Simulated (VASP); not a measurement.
Here is a VASP 6.6.1 calculation.

File INCAR:

```
PREC = Accurate ; ENCUT = 500
EDIFF = 1E-7 ; ISMEAR = 0
SIGMA = 0.02 ; LREAL = F
LASPH = T ; NELM = 120
ALGO = Normal ; ISIF = 3
LWAVE = F ; LCHARG = F
IBRION = 2 ; NSW = 100
EDIFFG = -0.002 ; GGA_COMPAT = F
NELMIN = 4
```

KPOINTS

```
Automatic mesh
0
Gamma
  8 8 8
```

File POSCAR:

```
GaP
1.0
    0.0000000000      2.7258124900      2.7258124900
    2.7258124900      0.0000000000      2.7258124900
    2.7258124900      2.7258124900      0.0000000000
Ga P
1 1
Direct
    0.0000000000      0.0000000000      0.0000000000
    0.2500000000      0.2500000000      0.2500000000
```

Potentials or basis: VASP PAW LDA potentials, release 64 (Ga_d, P).

Command:

```bash
$ cat potpaw_LDA.64/Ga_d/POTCAR potpaw_LDA.64/P/POTCAR > POTCAR
$ mpirun -np 1 vasp_std > vasp.out
```

**Question.** What does it give for the relaxed cell?

**Answer.** a = 3.814 Å, b = 3.814 Å, c = 3.814 Å, α = 60.00°, β = 60.00°, γ = 60.00°.

**Question.** Estimate the space group after relaxing (to 0.1 Å).

**Answer.** F-43m (No. 216).

**Question.** Predict the band gap on the k mesh.

**Answer.** 1.43 eV (least direct gap 1.90 eV).

**Question.** Predict the relaxed volume.

**Answer.** 19.61 Å³/atom.

Step by step:
```
step  energy change (eV)  largest force (eV/Å)  pressure (GPa)  volume (Å³)
   1              0.0000                0.0000           -2.69        40.51
   2             -0.0077                0.0000            1.64        38.54
   3             -0.0111                0.0000           -0.01        39.22
```

A k mesh can miss the band edges.

The LDA cell relaxation behind this (2 atoms in its input) took 26 s of wall time on one MPI rank of Intel Xeon 8481C. The host was shared with other jobs, which can slow a run.
